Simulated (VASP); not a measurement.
# Be3I2 (P-4m2) in VASP: notebook

Be3I2 is run at these levels: PBE; tasks: single point, relaxation of cell and atoms.

All numbers are computed with VASP 6.6.1; they aren't measurements. Logs are shortened: lines on timing, memory, paths and dates and some standing lists are left out, and cuts for length are marked.

## (1) The cell of the first run

It takes space group P-4m2 (No. 115, tetragonal). Conventional cell: a = 4.164 Å, b = 4.164 Å, c = 5.889 Å, α = 90.00°, β = 90.00°, γ = 90.00°. Within 3.4 Å of Be (site symmetry -4m2) lie 4 I at 2.55 Å and 2 Be at 2.94 Å. Within 3.4 Å of Be (site symmetry -4m2) lie 4 I at 2.55 Å and 4 Be at 2.94 Å. Be (site symmetry -4m2) has 4 I at 2.55 Å and 6 Be at 2.94 Å within 3.4 Å. I (site symmetry 2mm) has 6 Be at 2.55 Å within 3.4 Å.

## (2) Single point, PBE (atoms taken out)

Input file INCAR:

```
SYSTEM = Be3I2
  PREC = Accurate
  ENCUT = 520
  EDIFF = 1E-6
  ISMEAR = 0
  SIGMA = 0.1
  LREAL = .FALSE.
  LASPH = .TRUE.
  NELM = 80
  ALGO = Normal
  ISIF = 2
  LWAVE = .FALSE.
  LCHARG = .FALSE.
  GGA = PE
  NBANDS = 18
```

Input file KPOINTS:

```
regular mesh
0
G
  4 4 4
  0 0 0
```

Input file POSCAR:

```
Be3I2
1.0
    4.1641325600      0.0000000000      0.0000000000
    0.0000000000      4.1641325600      0.0000000000
    0.0000000000      0.0000000000      5.8889727500
Be I
3 2
Direct
    0.0000000000      0.0000000000      0.0000000000
    0.5000000000      0.5000000000      0.5000000000
    0.0000000000      0.0000000000      0.5000000000
    0.5000000000      0.0000000000      0.7500000000
    0.0000000000      0.5000000000      0.2500000000
```

Potentials or basis: VASP PAW PBE potentials, release 64 (Be, I).

Launch:

```sh
$ cat potpaw_PBE.64/Be/POTCAR potpaw_PBE.64/I/POTCAR > POTCAR
$ mpirun -np 1 vasp_std > vasp.out
```

OUTCAR:

```text
SYSTEM = Be3I2
   PREC = Accurate
   ENCUT = 520
   EDIFF = 1E-6
   ISMEAR = 0
   LREAL = .FALSE.
   LASPH = .TRUE.
   NELM = 80
   ISIF = 2
   GGA = PE

 ion  position               nearest neighbor table
   1  0.000  0.000  0.000-   4 2.55   5 2.55   5 2.55   4 2.55
   2  0.500  0.500  0.500-   4 2.55   5 2.55   4 2.55   5 2.55
   3  0.000  0.000  0.500-   4 2.55   5 2.55   5 2.55   4 2.55
   4  0.500  0.000  0.750-   1 2.55   2 2.55   3 2.55   2 2.55   1 2.55   3 2.55
   5  0.000  0.500  0.250-   1 2.55   2 2.55   3 2.55   1 2.55   3 2.55   2 2.55

  LATTYP: Found a simple tetragonal cell.
 ALAT       =     4.1641325600
 C/A-ratio  =     1.4142135643

  Lattice vectors:

 A1 = (   4.1641325600,   0.0000000000,   0.0000000000)
 A2 = (   0.0000000000,   4.1641325600,   0.0000000000)
 A3 = (   0.0000000000,   0.0000000000,   5.8889727500)

Analysis of symmetry for initial positions (statically):
=====================================================================
 Subroutine PRICEL returns:
 Original cell was already a primitive cell.

 Routine SETGRP: Setting up the symmetry group for a
 simple tetragonal supercell.

 Subroutine GETGRP returns: Found  8 space group operations
 (whereof  8 operations were pure point group operations)
 out of a pool of 16 trial point group operations.

The static configuration has the point symmetry D_2d.

Analysis of symmetry for dynamics (positions and initial velocities):
=====================================================================
 Subroutine PRICEL returns:
 Original cell was already a primitive cell.

 Routine SETGRP: Setting up the symmetry group for a
 simple tetragonal supercell.

 Subroutine GETGRP returns: Found  8 space group operations
 (whereof  8 operations were pure point group operations)
 out of a pool of 16 trial point group operations.

The dynamic configuration has the point symmetry D_2d.

 Subroutine INISYM returns: Found  8 space group operations
 (whereof  8 operations are pure point group operations),
 and found     1 'primitive' translations

----------------------------------------------------------------------------------------

                                     Primitive cell

  volume of cell :     102.1148

  direct lattice vectors                    reciprocal lattice vectors
     4.164132560  0.000000000  0.000000000     0.240146053  0.000000000  0.000000000
     0.000000000  4.164132560  0.000000000     0.000000000  0.240146053  0.000000000
     0.000000000  0.000000000  5.888972750     0.000000000  0.000000000  0.169808903

  length of vectors
     4.164132560  4.164132560  5.888972750     0.240146053  0.240146053  0.169808903

  position of ions in fractional coordinates (direct lattice)
     0.000000000  0.000000000  0.000000000
     0.500000000  0.500000000  0.500000000
     0.000000000  0.000000000  0.500000000
     0.500000000  0.000000000  0.750000000
     0.000000000  0.500000000  0.250000000

  ion indices of the primitive-cell ions
   primitive index   ion index
                 1           1
                 2           2
                 3           3
                 4           4
                 5           5

----------------------------------------------------------------------------------------

 KPOINTS: regular mesh

Automatic generation of k-mesh.
 Grid dimensions read from file:
 generate k-points for:    4    4    4

 Generating k-lattice:

  Cartesian coordinates                     Fractional coordinates (reciprocal lattice)
     0.060036513  0.000000000  0.000000000     0.250000000  0.000000000  0.000000000
     0.000000000  0.060036513  0.000000000     0.000000000  0.250000000  0.000000000
     0.000000000  0.000000000  0.042452226     0.000000000  0.000000000  0.250000000

  Length of vectors
     0.060036513  0.060036513  0.042452226

  Shift w.r.t. Gamma in fractional coordinates (k-lattice)
     0.000000000  0.000000000  0.000000000

 Subroutine IBZKPT returns following result:
 ===========================================

 Found     18 irreducible k-points:

 Following reciprocal coordinates:
            Coordinates               Weight
  0.000000  0.000000  0.000000      1.000000
  0.250000  0.000000  0.000000      4.000000
  0.500000  0.000000  0.000000      2.000000
  0.250000  0.250000  0.000000      4.000000
  0.500000  0.250000  0.000000      4.000000
  0.500000  0.500000  0.000000      1.000000
[... 10 lines left out ...]
  0.500000  0.250000  0.500000      4.000000
  0.500000  0.500000  0.500000      1.000000
   k-points           NKPTS =     18   k-points in BZ     NKDIM =     18   number of bands    NBANDS=     18
   number of dos      NEDOS =    301   number of ions     NIONS =      5
   total plane-waves  NPLWV =  49152
   dimension x,y,z NGX =    32 NGY =   32 NGZ =   48
   dimension x,y,z NGXF=    64 NGYF=   64 NGZF=   96
   ions per type =               3   2
   NGX,Y,Z   is equivalent  to a cutoff of  12.78, 12.78, 13.55 a.u.
   NGXF,Y,Z  is equivalent  to a cutoff of  25.55, 25.55, 27.10 a.u.
 SYSTEM =  Be3I2
   PREC   = accura    normal or accurate (medium, high low for compatibility)
   ISTART =      0    job   : 0-new  1-cont  2-samecut
   ICHARG =      2    charge: 1-file 2-atom 10-const
   ISPIN  =      1    spin polarized calculation?
   LNONCOLLINEAR =      F non collinear calculations
   LSORBIT =      F    spin-orbit coupling
   LASPH  =      T    aspherical Exc in radial PAW
   ENCUT  =  520.0 eV  38.22 Ry    6.18 a.u.   7.74  7.74 10.95*2*pi/ulx,y,z
   NELM   =     80;   NELMIN=  2; NELMDL= -5     # of ELM steps
   EDIFF  = 0.1E-05   stopping-criterion for ELM
   LREAL  =      F    real-space projection
   EDIFFG = 0.1E-04   stopping-criterion for IOM
   NSW    =      0    number of steps for IOM
   IBRION =     -1    ionic relax: 0-MD 1-quasi-New 2-CG
   NFREE  =      0    steps in history (QN), initial steepest desc. (CG)
   ISIF   =      2    stress and relaxation
   ISYM   =      2    0-nonsym 1-usesym 2-fastsym
   POTIM  = 0.5000    time-step for ionic-motion
   TEBEG  =    0.0;   TEEND  =   0.0 temperature during run
   PSTRESS=    0.0 pullay stress
   NELECT =      20.0000    total number of electrons
   NUPDOWN=      -1.0000    fix difference up-down
   EMIN   =  10.00;   EMAX   =-10.00  energy-range for DOS
   EFERMI =   0.00;   METHOD = LEGACY
   ISMEAR =     0;   SIGMA  =   0.10  broadening in eV -4-tet -1-fermi 0-gaus
   EFERMI_NEDOS =   21; number of points for ismear=-14 and -15
   IALGO  =     38    algorithm
   IMIX   =      4    mixing-type and parameters
     AMIX     =   0.40;   BMIX     =  1.00
     AMIX_MAG =   1.60;   BMIX_MAG =  1.00
  volume/ion in A,a.u.               =      20.42       137.82
  Fermi-wavevector in a.u.,A,eV,Ry     =   0.950726  1.796611 12.298028  0.903880
  Thomas-Fermi vector in A             =   2.079129
   LORBIT       =      0    0 simple, 1 ext, 2 COOP (PROOUT), +10 PAW based schemes
   GGA     = PE    functional components
   LHFCALC =     F    Hartree Fock is set to
   AEXX    =    0.0000 exact exchange contribution
   IVDW    =     0    specifies the selected vdW correction
   LEPSILON=     F    determine dielectric tensor
   LRPA    =     F    only Hartree local field effects (RPA)
 non-spin polarized calculation
 Gauss-broadening in eV      SIGMA  =   0.10
  energy-cutoff  :      520.00
  volume of cell :      102.11
 maximum number of plane-waves:      2768
 NGX is ok and might be reduce to    32

 number of electron      19.9999997 magnetization

 Free energy of the ion-electron system (eV)
  ---------------------------------------------------
  ext. energy  EPLUGINS =         0.00000000
  ---------------------------------------------------
  free energy    TOTEN  =        -7.57869463 eV

  energy without entropy =       -7.56107410  energy(sigma->0) =       -7.56988436

 E-fermi :   7.0317     XC(G=0):  -9.2221

 val. band max:        7.0103474896   @ k =   0.5000   0.0000   0.2500
 cond. band min:       7.0459016025   @ k =   0.0000   0.0000   0.2500
 fundamental gap:      0.0355541129
 Fermi energy:         7.0317385028

 k-point     1 :       0.0000    0.0000    0.0000
  band No.  band energies     occupation
      1      -9.6275      2.00000
      2      -8.6519      2.00000
      3      -1.3164      2.00000
      4       0.4206      2.00000
      5       0.4206      2.00000
      6       2.3997      2.00000
[... 10 lines left out ...]
     17      11.5744      0.00000
     18      12.3086      0.00000

 k-point     2 :       0.2500    0.0000    0.0000
  band No.  band energies     occupation
      1      -9.3974      2.00000
      2      -8.6677      2.00000
      3      -0.9782      2.00000
      4      -0.6187      2.00000
      5       0.7255      2.00000
      6       0.7747      2.00000
[... 10 lines left out ...]
     17      11.0187      0.00000
     18      11.0481      0.00000

 k-point     3 :       0.5000    0.0000    0.0000
  band No.  band energies     occupation
      1      -8.9533      2.00000
      2      -8.8901      2.00000
      3      -1.2468      2.00000
      4      -0.6255      2.00000
      5       0.1236      2.00000
      6       0.4551      2.00000
[... 10 lines left out ...]
     17       9.7700      0.00000
     18      11.9462      0.00000

 k-point     4 :       0.2500    0.2500    0.0000
  band No.  band energies     occupation
      1      -9.1901      2.00000
      2      -8.6438      2.00000
      3      -0.8201      2.00000
      4      -0.6445      2.00000
      5       0.0200      2.00000
      6       0.3667      2.00000
[... 249 lines left out ...]
      4      -0.8815      2.00000
      5      -0.1664      2.00000
      6       0.4802      2.00000
[... 10 lines left out ...]
     17      10.5542      0.00000
     18      10.6443      0.00000

 k-point    17 :       0.5000    0.2500    0.5000
  band No.  band energies     occupation
      1      -8.7968      2.00000
      2      -8.7631      2.00000
      3      -1.6280      2.00000
      4      -1.0650      2.00000
      5      -0.1329      2.00000
      6       0.6973      2.00000
[... 10 lines left out ...]
     17      10.8781      0.00000
     18      11.5659      0.00000

 k-point    18 :       0.5000    0.5000    0.5000
  band No.  band energies     occupation
      1      -8.6461      2.00000
      2      -8.6461      2.00000
      3      -1.1538      2.00000
      4      -0.9993      2.00000
      5      -0.5718      2.00000
      6       0.2033      2.00000
[... 10 lines left out ...]
     17      12.3371      0.00000
     18      12.3371      0.00000

------------------------ aborting loop because EDIFF is reached ----------------------------------------

  FORCE on cell =-STRESS in cart. coord.  units (eV):
  Direction    XX          YY          ZZ          XY          YZ          ZX
  --------------------------------------------------------------------------------------
  -------------------------------------------------------------------------------------
  Total        3.2367791      3.2367791      4.2361548      0.0000000      0.0000000     -0.0000000
  in kB       50.7849474     50.7849474     66.4651161      0.0000000      0.0000000     -0.0000000
  external PRESSURE =      56.0116703 kB  Pullay stress =       0.0000000 kB

 VOLUME and BASIS-vectors are now :
 -----------------------------------------------------------------------------
  energy-cutoff  :      520.00
  volume of cell :      102.11
      direct lattice vectors                 reciprocal lattice vectors
     4.164132560  0.000000000  0.000000000     0.240146053  0.000000000  0.000000000
     0.000000000  4.164132560  0.000000000     0.000000000  0.240146053  0.000000000
     0.000000000  0.000000000  5.888972750     0.000000000  0.000000000  0.169808903

 POSITION                                       TOTAL-FORCE (eV/Angst)
 -----------------------------------------------------------------------------------
      0.00000      0.00000      0.00000         0.000000      0.000000      0.000000
      2.08207      2.08207      2.94449        -0.000000     -0.000000      0.000000
      0.00000      0.00000      2.94449        -0.000000      0.000000      0.000000
      2.08207      0.00000      4.41673        -0.000000      0.000000      0.512376
      0.00000      2.08207      1.47224        -0.000000      0.000000     -0.512376
 -----------------------------------------------------------------------------------
    total drift:                                0.000000      0.000000     -0.000000

  FREE ENERGIE OF THE ION-ELECTRON SYSTEM (eV)
  ---------------------------------------------------
  free  energy   TOTEN  =        -7.5786946250 eV

  energy  without entropy=       -7.5610740968  energy(sigma->0) =       -7.56988436
```

Wall time 24 s (1 thread of Intel Xeon Platinum 8259CL at 2.50GHz (Skylake/Cascade Lake), shared host); peak memory 0.21 GiB.

Results:

| Item | Value |
| --- | --- |
| Free energy | -7.5787 eV |
| Pressure | 5.6 GPa |
| Largest force | 0.512 eV/Å |
| Band gap on the k mesh | zero (bands 10 and 11 overlap by 2.02 eV) |

Forces in eV/Å, atoms in the order of the input:
```
Be   0.000  0.000  0.000
Be   0.000  0.000  0.000
Be   0.000  0.000  0.000
I    0.000  0.000  0.512
I    0.000  0.000 -0.512
```

Stress tensor (GPa, compression positive):
```
5.08 0.00 0.00
0.00 5.08 0.00
0.00 0.00 6.65
```

Caveat: the k points lie up to 0.38 Å⁻¹ apart, too coarse for converged energies and pressures of a metal; the cell differs from its parent crystal (atoms taken out); spin-orbit coupling is left out, which moves the levels of the heavy elements.

## (3) Single point, PBE (atoms taken out)

Input file INCAR:

```
ALGO     = Normal         # electronic algorithm
EDIFF    = 1E-7           # SCF threshold, eV
ENCUT    = 520            # plane-wave cutoff, eV
GGA      = PE             # functional
ISIF     = 2              # what is computed and relaxed
ISMEAR   = 0              # smearing method
LASPH    = T              # aspherical terms in the spheres
LCHARG   = T              # write CHGCAR
LELF     = T              # ELF
LREAL    = F              # projectors in reciprocal space
LVHAR    = T            
LWAVE    = F              # write WAVECAR
NBANDS   = 18             # bands
NELM     = 100            # most SCF steps
PREC     = Accurate       # precision mode
SIGMA    = 0.1            # smearing width, eV
```

Input file KPOINTS:

```
k-points
0
Gamma
  10 10 4
```

Input file POSCAR:

```
Be3I2
1.0
    3.5388831446      0.0000000000      0.0000000000
    0.0000000000      3.5388831446      0.0000000000
    0.0000000000      0.0000000000     12.4126332749
Be I
3 2
Direct
    0.0000000000      0.0000000000      0.0000000000
    0.5000000000      0.5000000000      0.5000000000
    0.0000000000      0.0000000000      0.5000000000
    0.5000000000      0.0000000000      0.8738392949
    0.0000000000      0.5000000000      0.1261607051
```

Potentials or basis: VASP PAW PBE potentials, release 64 (Be, I).

Launch:

```sh
$ cat potpaw_PBE.64/Be/POTCAR potpaw_PBE.64/I/POTCAR > POTCAR
$ mpirun -np 1 vasp_std > vasp.out
```

OUTCAR:

```text
EDIFF = 1E-7
   ENCUT = 520
   GGA = PE
   ISIF = 2
   ISMEAR = 0
   LASPH = T
   LREAL = F
   NELM = 100
   PREC = Accurate

 ion  position               nearest neighbor table
   1  0.000  0.000  0.000-   4 2.36   5 2.36   5 2.36   4 2.36
   2  0.500  0.500  0.500-
   3  0.000  0.000  0.500-
   4  0.500  0.000  0.874-   1 2.36   1 2.36
   5  0.000  0.500  0.126-   1 2.36   1 2.36

  LATTYP: Found a simple tetragonal cell.
[... 698 lines left out ...]
     17       7.9640      0.00000
     18       8.0642      0.00000

 [... further k-points ...]
[... 5 lines left out ...]
  --------------------------------------------------------------------------------------
  -------------------------------------------------------------------------------------
  Total        0.0212516      0.0212516      0.0615402      0.0000000     -0.0000000      0.0000000
  in kB        0.2190316      0.2190316      0.6342683      0.0000000     -0.0000000      0.0000000
  external PRESSURE =       0.3574438 kB  Pullay stress =       0.0000000 kB

 VOLUME and BASIS-vectors are now :
 -----------------------------------------------------------------------------
  energy-cutoff  :      520.00
  volume of cell :      155.45
      direct lattice vectors                 reciprocal lattice vectors
     3.538883145  0.000000000  0.000000000     0.282575027  0.000000000  0.000000000
     0.000000000  3.538883145  0.000000000     0.000000000  0.282575027  0.000000000
     0.000000000  0.000000000 12.412633275     0.000000000  0.000000000  0.080563083

 POSITION                                       TOTAL-FORCE (eV/Angst)
 -----------------------------------------------------------------------------------
      0.00000      0.00000      0.00000         0.000000     -0.000000      0.000000
      1.76944      1.76944      6.20632        -0.000000      0.000000      0.000000
      0.00000      0.00000      6.20632        -0.000000     -0.000000      0.000000
      1.76944      0.00000     10.84665        -0.000000     -0.000000     -0.014710
      0.00000      1.76944      1.56599        -0.000000     -0.000000      0.014710
 -----------------------------------------------------------------------------------
    total drift:                               -0.000000      0.000000     -0.000000

  FREE ENERGIE OF THE ION-ELECTRON SYSTEM (eV)
  ---------------------------------------------------
  free  energy   TOTEN  =       -11.5890977441 eV

  energy  without entropy=      -11.5822406146  energy(sigma->0) =      -11.58566918
```

OSZICAR:

```text
N       E                     dE             d eps       ncg     rms          rms(c)
DAV:   1     0.832828017633E+02    0.83283E+02   -0.71404E+03  2268   0.865E+02
DAV:   2    -0.380620086648E+01   -0.87089E+02   -0.82503E+02  2980   0.133E+02
DAV:   3    -0.116424555291E+02   -0.78363E+01   -0.76982E+01  2898   0.443E+01
DAV:   4    -0.118332550685E+02   -0.19080E+00   -0.19071E+00  3540   0.738E+00
DAV:   5    -0.118341206213E+02   -0.86555E-03   -0.86552E-03  3028   0.569E-01    0.802E+00
DAV:   6    -0.116353067015E+02    0.19881E+00   -0.18488E-01  2534   0.229E+00    0.397E+00
DAV:   7    -0.115875066494E+02    0.47800E-01   -0.14399E-01  2848   0.181E+00    0.104E+00
DAV:   8    -0.115882998637E+02   -0.79321E-03   -0.17450E-02  2908   0.697E-01    0.257E-01
DAV:   9    -0.115886636401E+02   -0.36378E-03   -0.13157E-03  2702   0.183E-01    0.147E-01
DAV:  10    -0.115890291403E+02   -0.36550E-03   -0.40366E-04  2858   0.107E-01    0.184E-02
DAV:  11    -0.115890677041E+02   -0.38564E-04   -0.30444E-05  2942   0.276E-02    0.124E-02
DAV:  12    -0.115890971270E+02   -0.29423E-04   -0.36549E-05  2534   0.309E-02    0.614E-03
DAV:  13    -0.115890977986E+02   -0.67158E-06   -0.32058E-06  3114   0.903E-03    0.236E-03
DAV:  14    -0.115890976253E+02    0.17323E-06   -0.60622E-07  3118   0.463E-03    0.297E-03
DAV:  15    -0.115890977315E+02   -0.10619E-06   -0.34799E-07  3250   0.315E-03    0.612E-04
DAV:  16    -0.115890977441E+02   -0.12606E-07   -0.13467E-07  2376   0.152E-03
   1 F= -.11589098E+02 E0= -.11585669E+02  d E =-.685713E-02
```

Run time: 2.5 min. Hardware: 1 thread of Intel Xeon Platinum 8259CL at 2.50GHz (Skylake/Cascade Lake), shared host; peak memory 0.35 GiB.

What came out:

```
Free energy            : -11.5891 eV
Pressure               : 0.0 GPa
Largest force          : 0.015 eV/Å
Band gap on the k mesh : zero (bands 10 and 11 overlap by 0.10 eV)
```

Forces on the atoms (eV/Å):
```
Be   0.000  0.000  0.000
Be   0.000  0.000  0.000
Be   0.000  0.000  0.000
I    0.000  0.000 -0.015
I    0.000  0.000  0.015
```

Caveat: the cell differs from its parent crystal (atoms taken out); spin-orbit coupling is left out, which moves the levels of the heavy elements.

[end of part 1 of 2]

The gap in the log of VASP goes by the Fermi energy; the results here count the filled bands.